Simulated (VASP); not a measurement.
# AuC18 in VASP: relaxation of the atoms with PBE+D3(BJ)

Aim: the relaxation of the atoms of AuC18 with PBE+D3(BJ).

Program: VASP 6.6.1. These are calculated values, not measurements. Logs are shortened: lines on timing, memory, paths and dates and some standing lists are left out, and cuts for length are marked.

## 1. The cell of the first run

The cell holds a slab with vacuum, 19 atoms: a = 7.398 Å, b = 7.398 Å, c = 11.000 Å, α = 90.00°, β = 90.00°, γ = 120.00°.

## 2. Relaxation of the atoms, PBE+D3(BJ), collinear spin

The input, INCAR:

```
SYSTEM = AuC18
ALGO = Normal ; EDIFF = 1E-6
EDIFFG = -0.03 ; ENCUT = 520
GGA = PE ; IBRION = 2
ISIF = 2 ; ISMEAR = -1
ISPIN = 2 ; IVDW = 12
LASPH = .TRUE. ; LCHARG = .FALSE.
LMAXMIX = 4 ; LORBIT = 11
LREAL = Auto ; LWAVE = .FALSE.
MAGMOM = 0 0 0 0 0 0 0 0 0 0 0 0 0 0 0 0 0 0 1 ; NELM = 150
NSW = 80 ; PREC = Accurate
SIGMA = 0.05
```

The input, KPOINTS:

```
k-points
0
G
  2 2 1
  0 0 0
```

The input, POSCAR:

```
AuC18
1.0
    7.3980000000      0.0000000000      0.0000000000
   -3.6990000000      6.4068560000      0.0000000000
    0.0000000000      0.0000000000     11.0000000000
C Au
18 1
Direct
    0.0000000000      0.0000000000      0.0909091000
    0.2222222000      0.1111111000      0.0909091000
    0.0000000000      0.3333333000      0.0909091000
    0.2222222000      0.4444444000      0.0909091000
    0.0000000000      0.6666667000      0.0909091000
    0.2222222000      0.7777778000      0.0909091000
    0.3333333000      0.0000000000      0.0909091000
    0.5555556000      0.1111111000      0.0909091000
    0.3333333000      0.3333333000      0.0909091000
    0.5555556000      0.4444444000      0.0909091000
    0.3333333000      0.6666667000      0.0909091000
    0.5555556000      0.7777778000      0.0909091000
    0.6666667000      0.0000000000      0.0909091000
    0.8888889000      0.1111111000      0.0909091000
    0.6666667000      0.3333333000      0.0909091000
    0.8888889000      0.4444444000      0.0909091000
    0.6666667000      0.6666667000      0.0909091000
    0.8888889000      0.7777778000      0.0909091000
    0.7765993000      0.8873586000      0.2400000000
```

Potentials or basis: VASP PAW PBE potentials, release 64 (C, Au).

Run with:

```console
$ cat potpaw_PBE.64/C/POTCAR potpaw_PBE.64/Au/POTCAR > POTCAR
$ mpirun -np 4 vasp_std > vasp.out
```

OUTCAR:

```text
SYSTEM = AuC18
   EDIFF = 1E-6
   EDIFFG = -0.03
   ENCUT = 520
   GGA = PE
   IBRION = 2
   ISIF = 2
   ISMEAR = -1
   ISPIN = 2
   IVDW = 12
   LASPH = .TRUE.
   LORBIT = 11
   LREAL = Auto
   NELM = 150
   NSW = 80
   PREC = Accurate
 IVDW          = 12

 ion  position               nearest neighbor table
   1  0.000  0.000  0.091-   2 1.42  14 1.42  18 1.42  19 2.18
   2  0.222  0.111  0.091-   1 1.42   7 1.42   9 1.42
   3  0.000  0.333  0.091-   4 1.42  16 1.42  14 1.42
   4  0.222  0.444  0.091-   3 1.42   9 1.42  11 1.42
   5  0.000  0.667  0.091-   6 1.42  18 1.42  16 1.42
   6  0.222  0.778  0.091-   5 1.42  11 1.42   7 1.42
   7  0.333  0.000  0.091-   2 1.42   6 1.42   8 1.42
   8  0.556  0.111  0.091-  13 1.42  15 1.42   7 1.42
   9  0.333  0.333  0.091-   4 1.42   2 1.42  10 1.42
  10  0.556  0.444  0.091-  15 1.42   9 1.42  17 1.42
  11  0.333  0.667  0.091-   6 1.42  12 1.42   4 1.42
  12  0.556  0.778  0.091-  17 1.42  13 1.42  11 1.42  19 2.17
  13  0.667  0.000  0.091-  14 1.42   8 1.42  12 1.42  19 2.17
  14  0.889  0.111  0.091-  13 1.42   1 1.42   3 1.42  19 2.18
  15  0.667  0.333  0.091-  16 1.42  10 1.42   8 1.42
  16  0.889  0.444  0.091-  15 1.42   3 1.42   5 1.42
  17  0.667  0.667  0.091-  18 1.42  12 1.42  10 1.42  19 2.17
  18  0.889  0.778  0.091-  17 1.42   5 1.42   1 1.42  19 2.17
  19  0.777  0.887  0.240-  17 2.17  12 2.17  18 2.17  13 2.17   1 2.18  14 2.18

  LATTYP: Found a hexagonal cell.
 ALAT       =     7.3980000000
 C/A-ratio  =     1.4868883482

  Lattice vectors:

 A1 = (   7.3980000000,   0.0000000000,   0.0000000000)
 A2 = (  -3.6990000000,   6.4068560000,   0.0000000000)
 A3 = (   0.0000000000,   0.0000000000,  11.0000000000)

Analysis of symmetry for initial positions (statically):
=====================================================================
 Subroutine PRICEL returns:
 Original cell was already a primitive cell.

 Routine SETGRP: Setting up the symmetry group for a
 hexagonal supercell.

 Subroutine GETGRP returns: Found  1 space group operations
 (whereof  1 operations were pure point group operations)
 out of a pool of 24 trial point group operations.

The static configuration has the point symmetry C_1 .

Analysis of symmetry for dynamics (positions and initial velocities):
=====================================================================
 Subroutine PRICEL returns:
 Original cell was already a primitive cell.

 Routine SETGRP: Setting up the symmetry group for a
 hexagonal supercell.

 Subroutine GETGRP returns: Found  1 space group operations
 (whereof  1 operations were pure point group operations)
 out of a pool of 24 trial point group operations.

The dynamic configuration has the point symmetry C_1 .

Analysis of structural, dynamic, and magnetic symmetry:
=====================================================================
 Subroutine PRICEL returns:
 Original cell was already a primitive cell.

 Routine SETGRP: Setting up the symmetry group for a
 hexagonal supercell.

 Subroutine GETGRP returns: Found  1 space group operations
 (whereof  1 operations were pure point group operations)
 out of a pool of 24 trial point group operations.

The overall configuration has the point symmetry C_1 .

 Subroutine INISYM returns: Found  1 space group operations
 (whereof  1 operations are pure point group operations),
 and found     1 'primitive' translations

----------------------------------------------------------------------------------------

                                     Primitive cell

  volume of cell :     521.3771

  direct lattice vectors                    reciprocal lattice vectors
     7.398000000  0.000000000  0.000000000     0.135171668  0.078041398  0.000000000
    -3.699000000  6.406856000  0.000000000     0.000000000  0.156082796  0.000000000
     0.000000000  0.000000000 11.000000000     0.000000000  0.000000000  0.090909091

  length of vectors
     7.398000000  7.398000054 11.000000000     0.156082797  0.156082796  0.090909091

  position of ions in fractional coordinates (direct lattice)
     0.000000000  0.000000000  0.090909100
     0.222222200  0.111111100  0.090909100
     1.000000000  0.333333300  0.090909100
     0.222222200  0.444444400  0.090909100
     1.000000000  0.666666700  0.090909100
     0.222222200  0.777777800  0.090909100
[... 11 lines left out ...]
     0.888888900  0.777777800  0.090909100
     0.776599300  0.887358600  0.240000000

[... 41 lines left out ...]
     0.000000000  0.000000000  0.000000000

 Subroutine IBZKPT returns following result:
 ===========================================

 Found      4 irreducible k-points:

 Following reciprocal coordinates:
            Coordinates               Weight
  0.000000  0.000000  0.000000      1.000000
  0.500000 -0.000000  0.000000      1.000000
  0.000000  0.500000  0.000000      1.000000
  0.500000  0.500000  0.000000      1.000000
   k-points           NKPTS =      4   k-points in BZ     NKDIM =      4   number of bands    NBANDS=     52
   number of dos      NEDOS =    301   number of ions     NIONS =     19
   total plane-waves  NPLWV = 263424
   dimension x,y,z NGX =    56 NGY =   56 NGZ =   84
   dimension x,y,z NGXF=   112 NGYF=  112 NGZF=  168
   ions per type =              18   1
   NGX,Y,Z   is equivalent  to a cutoff of  12.58, 12.58, 12.70 a.u.
   NGXF,Y,Z  is equivalent  to a cutoff of  25.17, 25.17, 25.39 a.u.
 SYSTEM =  AuC18
   PREC   = accura    normal or accurate (medium, high low for compatibility)
   ISTART =      0    job   : 0-new  1-cont  2-samecut
   ICHARG =      2    charge: 1-file 2-atom 10-const
   ISPIN  =      2    spin polarized calculation?
   LNONCOLLINEAR =      F non collinear calculations
   LSORBIT =      F    spin-orbit coupling
   LASPH  =      T    aspherical Exc in radial PAW
   ENCUT  =  520.0 eV  38.22 Ry    6.18 a.u.  13.76 13.76 20.45*2*pi/ulx,y,z
   NELM   =    150;   NELMIN=  2; NELMDL= -5     # of ELM steps
   EDIFF  = 0.1E-05   stopping-criterion for ELM
   LREAL  =      T    real-space projection
   EDIFFG = -.3E-01   stopping-criterion for IOM
   NSW    =     80    number of steps for IOM
   IBRION =      2    ionic relax: 0-MD 1-quasi-New 2-CG
   NFREE  =      1    steps in history (QN), initial steepest desc. (CG)
   ISIF   =      2    stress and relaxation
   ISYM   =      2    0-nonsym 1-usesym 2-fastsym
   POTIM  = 0.5000    time-step for ionic-motion
   TEBEG  =    0.0;   TEEND  =   0.0 temperature during run
   PSTRESS=    0.0 pullay stress
   NELECT =      83.0000    total number of electrons
   NUPDOWN=      -1.0000    fix difference up-down
   EMIN   =  10.00;   EMAX   =-10.00  energy-range for DOS
   EFERMI =   0.00;   METHOD = LEGACY
   ISMEAR =    -1;   SIGMA  =   0.05  broadening in eV -4-tet -1-fermi 0-gaus
   EFERMI_NEDOS =   21; number of points for ismear=-14 and -15
   IALGO  =     38    algorithm
   IMIX   =      4    mixing-type and parameters
     AMIX     =   0.40;   BMIX     =  1.00
     AMIX_MAG =   1.60;   BMIX_MAG =  1.00
  volume/ion in A,a.u.               =      27.44       185.18
  Fermi-wavevector in a.u.,A,eV,Ry     =   0.887259  1.676676 10.710884  0.787228
  Thomas-Fermi vector in A             =   2.008533
   LORBIT       =     11    0 simple, 1 ext, 2 COOP (PROOUT), +10 PAW based schemes
   GGA     = PE    functional components
   LHFCALC =     F    Hartree Fock is set to
   AEXX    =    0.0000 exact exchange contribution
   IVDW    =    12    specifies the selected vdW correction
   LEPSILON=     F    determine dielectric tensor
   LRPA    =     F    only Hartree local field effects (RPA)
 conjugate gradient relaxation of ions
 spin polarized calculation
  energy-cutoff  :      520.00
  volume of cell :      521.38
 maximum number of plane-waves:     14099
 NGX is ok and might be reduce to    56

--------------------------------------- Ionic step        1  -------------------------------------------

 number of electron      83.0000000 magnetization       1.2907154

 Free energy of the ion-electron system (eV)
  ---------------------------------------------------
  ext. energy  EPLUGINS =         0.00000000
  ---------------------------------------------------
  free energy    TOTEN  =      -163.07929857 eV

  energy without entropy =     -163.00522783  energy(sigma->0) =     -163.04226320

------------------------ aborting loop because EDIFF is reached ----------------------------------------

 Edisp (eV)   -1.86502

 E8    (eV) :    -0.6132
[... 156 lines left out ...]
  FREE ENERGIE OF THE ION-ELECTRON SYSTEM (eV)
  ---------------------------------------------------
  free  energy   TOTEN  =      -166.5639744867 eV

  energy  without entropy=     -166.5575119047  energy(sigma->0) =     -166.56074320

[... ionic steps 4 to 27 ...]

--------------------------------------- Ionic step       28  -------------------------------------------

 number of electron      82.9999997 magnetization       0.8015044

------------------------ aborting loop because EDIFF is reached ----------------------------------------
[... 109 lines left out ...]
--------------------------------------- Ionic step       30  -------------------------------------------

 number of electron      82.9999997 magnetization       0.8020956

 Free energy of the ion-electron system (eV)
  ---------------------------------------------------
  ext. energy  EPLUGINS =         0.00000000
  ---------------------------------------------------
  free energy    TOTEN  =      -165.96745326 eV

  energy without entropy =     -165.88949982  energy(sigma->0) =     -165.92847654

 E-fermi :  -1.6051     XC(G=0):  -4.7696

 val. band max:       -1.6239868707   @ k =   0.0000   0.0000   0.0000
 cond. band min:      -1.5874275877   @ k =   0.0000   0.0000   0.0000
 fundamental gap:      0.0365592830
 Fermi energy:        -1.6051287924

 spin component 1

 k-point     1 :       0.0000    0.0000    0.0000
  band No.  band energies     occupation
      1     -21.1312      1.00000
      2     -18.5725      1.00000
      3     -18.5710      1.00000
      4     -18.5692      1.00000
      5     -18.5689      1.00000
      6     -18.5053      1.00000
[... 209 lines left out ...]
     51       3.2239      0.00000
     52       3.5691      0.00000
 Fermi energy:        -1.6051287924

 spin component 2

 k-point     1 :       0.0000    0.0000    0.0000
  band No.  band energies     occupation
      1     -21.1254      1.00000
      2     -18.5658      1.00000
      3     -18.5649      1.00000
      4     -18.5640      1.00000
      5     -18.5637      1.00000
      6     -18.5003      1.00000
[... 259 lines left out ...]
  FREE ENERGIE OF THE ION-ELECTRON SYSTEM (eV)
  ---------------------------------------------------
  free  energy   TOTEN  =      -167.8385154276 eV

  energy  without entropy=     -167.7605619924  energy(sigma->0) =     -167.79953871

 reached required accuracy - stopping structural energy minimisation

 total charge

# of ion       s       p       d       tot
------------------------------------------
    1        0.864   1.782   0.000   2.645
    2        0.863   1.785   0.000   2.648
    3        0.863   1.785   0.000   2.648
    4        0.863   1.784   0.000   2.647
    5        0.863   1.785   0.000   2.648
    6        0.863   1.784   0.000   2.648
[... 11 lines left out ...]
   18        0.864   1.781   0.000   2.645
   19        0.568   0.005   8.970   9.543
--------------------------------------------------
tot         16.107  32.108   8.970  57.185

 magnetization (x)

# of ion       s       p       d       tot
------------------------------------------
    1        0.000   0.003   0.000   0.003
    2        0.000   0.002   0.000   0.002
    3        0.000   0.001   0.000   0.002
    4        0.000   0.002   0.000   0.002
    5        0.000   0.001   0.000   0.002
    6        0.000   0.002   0.000   0.002
[... 11 lines left out ...]
   18        0.000   0.003   0.000   0.004
   19        0.335   0.000  -0.015   0.321
--------------------------------------------------
tot          0.338   0.040  -0.015   0.364
```

It took 27 min on 4 MPI ranks of Intel Xeon Platinum 8488C (Sapphire Rapids), shared host; peak memory 0.34 GiB.

What came out:

| Quantity | Value |
| --- | --- |
| Free energy | -167.8385 eV |
| Energy gained by relaxing | 152.3 meV/atom |
| Ionic steps | 30 |
| Largest force after relaxing | 0.018 eV/Å |
| Band gap on the k mesh | 0.04 eV |
| Net moment | 0.80 μB per cell |
| Site moments | C +0.00; Au +0.32 μB |
| Valence electrons inside the program's atomic spheres | C 2.65; Au 9.54 |
| Dispersion energy per atom | -0.098 eV |

Forces in eV/Å, atoms in the order of the input:
```
C   -0.004 -0.002 -0.002
C    0.014  0.010 -0.005
C   -0.001  0.013 -0.003
C   -0.005 -0.007  0.001
C    0.003 -0.001 -0.004
C   -0.005  0.001  0.000
C    0.001  0.000  0.001
C   -0.004  0.003 -0.003
C   -0.002 -0.003  0.000
C   -0.001  0.006 -0.005
C   -0.004 -0.002 -0.001
C   -0.003  0.000  0.004
C    0.003  0.002  0.007
C    0.000 -0.007  0.006
C    0.001 -0.004  0.003
C    0.002 -0.004 -0.001
C    0.004 -0.004  0.007
C    0.001 -0.001  0.004
Au  -0.001 -0.001 -0.011
```

The path:
```csv
step,energy change (eV),largest force (eV/Å),pressure (GPa)
1,0.0000,9.0737,3.48
2,-1.2658,4.9231,1.98
3,-1.6197,2.7056,1.75
4,-1.5529,4.3957,1.19
5,-2.1059,1.8728,1.11
6,-2.4202,1.2161,0.63
7,-2.4764,1.2815,0.73
8,-2.6681,0.7568,0.47
9,-2.6980,0.6423,0.42
10,-2.7703,0.7429,0.16
11,-2.7719,0.6147,0.18
12,-2.8047,0.9185,0.09
13,-2.8069,0.7067,0.10
14,-2.8441,0.3682,0.05
15,-2.8581,0.5188,0.02
16,-2.8767,0.3158,0.01
17,-2.8810,0.3544,0.01
18,-2.8862,0.3834,0.00
19,-2.8877,0.1701,0.01
20,-2.8898,0.1184,0.00
21,-2.8899,0.1663,-0.01
22,-2.8915,0.0717,-0.01
23,-2.8915,0.0821,-0.01
24,-2.8924,0.0631,-0.01
25,-2.8929,0.1542,0.00
26,-2.8934,0.1305,0.00
27,-2.8938,0.0836,0.00
28,-2.8941,0.0467,0.00
29,-2.8942,0.0373,0.00
30,-2.8942,0.0176,0.00
```

Final structure:
```xyz
19
Lattice="7.3980 0.0000 0.0000 -3.6990 6.4069 0.0000 0.0000 0.0000 11.0000" Properties=species:S:1:pos:R:3 pbc="T T T"
C     0.0042    0.0026    0.9210
C     1.2290    0.7097    0.9240
C     6.1653    2.1315    0.9239
C     0.0043    2.8458    0.9255
C     4.9285    4.2738    0.9242
C    -1.2325    4.9878    0.9254
C    -1.2329    6.4027    0.9253
C     3.7029    0.7100    0.9227
C     1.2294    2.1381    0.9254
C     2.4662    2.8519    0.9230
C     0.0041    4.2737    0.9231
C     1.2289    4.9809    0.9208
C     4.9277    0.0027    0.9204
C     6.1651    0.7171    0.9206
C     3.7029    2.1381    0.9244
C     4.9285    2.8457    0.9253
C     2.4660    4.2664    0.9209
C     3.7034    4.9809    0.9213
Au    2.4600    5.6806    4.0228
```

Levels at points of the mesh, in eV from the valence-band top:
Spin up:
```tsv
k point	band 39	band 40	band 41	band 42	band 43	band 44	band 45	band 46
(0.00, 0.00, 0.00)	-1.34	-0.44	-0.02	-0.02	0.11	0.11	3.88	4.46
(0.50, 0.00, 0.00)	-1.32	-1.32	-1.29	-0.39	1.73	2.53	2.54	2.57
(0.00, 0.50, 0.00)	-1.32	-1.32	-1.29	-0.39	1.73	2.53	2.54	2.57
(0.50, 0.50, 0.00)	-1.32	-1.32	-1.29	-0.39	1.73	2.53	2.54	2.57
```
Spin down:
```tsv
k point	band 38	band 39	band 40	band 41	band 42	band 43	band 44	band 45
(0.00, 0.00, 0.00)	-1.14	-1.14	0.00	0.00	0.04	0.13	0.13	3.94
(0.50, 0.00, 0.00)	-1.13	-1.13	-1.12	-1.10	0.09	1.75	2.55	2.55
(0.00, 0.50, 0.00)	-1.13	-1.13	-1.12	-1.10	0.09	1.75	2.55	2.55
(0.50, 0.50, 0.00)	-1.13	-1.13	-1.12	-1.10	0.09	1.75	2.55	2.55
```

Caveat: the k points lie up to 0.49 Å⁻¹ apart; a moment this small can come from the mesh or the smearing; there is no dipole correction, which matters where the two faces differ; spin-orbit coupling is left out, which moves the levels of the heavy elements.
